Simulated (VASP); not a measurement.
CaCu2Cl4, 7 atoms in the cell. The structure is tetragonal, space group I4/mmm (No. 139). The conventional cell has a = 7.832 Å, b = 7.832 Å, c = 6.434 Å, α = 90.00°, β = 90.00°, γ = 90.00°. Ca (site symmetry 4/mmm) has 12 Cl at 3.33 to 3.90 Å and 8 Cu at 4.23 Å within 4.4 Å. Cu (site symmetry -4m2) has 2 Cu at 3.22 Å and 8 Cl at 3.25 Å and 4 Ca at 4.23 Å within 4.3 Å. Cl (site symmetry m2m) has 4 Cl at 3.12 to 3.41 Å and 4 Cu at 3.25 Å and 3 Ca at 3.33 to 3.90 Å within 4.1 Å. 

| Quantity | Value |
| --- | --- |
| Program | VASP 6.6.1 |
| Task | relaxation of cell and atoms |
| Functional | PBEsol |
| Potentials or basis | VASP PAW PBE potentials, release 64 (Ca_sv, Cu, Cl) |
| Cutoff | 600 eV |
| k mesh | 4 × 4 × 4 |
| Occupations | fermi-dirac, width 0.03 eV |
| Spin | no spin polarisation |
| Dipole correction | no |
| Further INCAR settings | ALGO = Normal; EDIFF = 1e-07; IBRION = 2; EDIFFG = -0.01; NSW = 100; ISIF = 3 |

Potentials or basis: VASP PAW PBE potentials, release 64 (Ca_sv, Cu, Cl).

Launch:

```bash
$ cat potpaw_PBE.64/Ca_sv/POTCAR potpaw_PBE.64/Cu/POTCAR potpaw_PBE.64/Cl/POTCAR > POTCAR
$ mpirun -np 1 vasp_std > vasp.out
```

Hardware: 1 thread of Oxide Virtual Turin-like Processor (shared host).

Q: Estimate the wall time of this run.

A: It took 54 min on 1 thread of Oxide Virtual Turin-like Processor (shared host), peak memory 0.47 GiB. Counts: scf iterations 144, k points 13, ion steps 11.
